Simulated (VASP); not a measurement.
Wanted: the native input for a VASP 6.6.1 run.

| Item | Value |
| --- | --- |
| Task | single point |
| Functional | PBE |
| Potentials or basis | VASP PAW PBE potentials, release 64 (Sr_sv, Zr_sv, O) |
| Cutoff | 600 eV |
| k mesh | 3 × 3 × 4 |
| Occupations | gaussian, width 0.15 eV |
| Spin | no spin polarisation |
| Dipole correction | no |
| Further INCAR settings | ALGO = Normal; EDIFF = 1e-06; NBANDS = 25 |

The structure of SrZrO2 lies in POSCAR:

```
SrZrO2
1.0
    3.8246259704     -3.3722431481     -0.1191772876
    3.8246259704      3.3722431481     -0.1191772876
   -0.2698055574      0.0000000000      3.1777009677
Sr Zr O
1 1 2
Direct
    0.0000000000      0.0000000000      0.0000000000
    0.5000000000      0.5000000000      0.0000000000
    0.7066576109      0.2933423891      0.5000000000
    0.2933423891      0.7066576109      0.5000000000
```

The cell was generated, and may not be a known phase.

One way to write it, as run:

INCAR

```
ALGO = Normal ; EDIFF = 1E-6
ENCUT = 600 ; GGA = PE
GGA_COMPAT = F ; ISIF = 2
ISMEAR = 0 ; LASPH = T
LCHARG = F ; LREAL = F
LWAVE = F ; NBANDS = 25
NELM = 120 ; PREC = Accurate
SIGMA = 0.15
```

KPOINTS

```
k-points
0
Gamma
  3 3 4
```

Potentials or basis: VASP PAW PBE potentials, release 64 (Sr_sv, Zr_sv, O).

The run is started by

```sh
$ cat potpaw_PBE.64/Sr_sv/POTCAR potpaw_PBE.64/Zr_sv/POTCAR potpaw_PBE.64/O/POTCAR > POTCAR
$ mpirun -np 1 vasp_std > vasp.out
```

It gave:

```
Pressure               : 0.2 GPa
Band gap on the k mesh : zero (bands 17 and 18 overlap by 0.75 eV)
```

Caveat: the k points lie up to 0.50 Å⁻¹ apart, too coarse for converged energies and pressures of a metal.

Wall time 42 s on 1 thread of Intel(R) Xeon(R) Processor (Emerald Rapids) (shared host), peak memory 0.23 GiB.
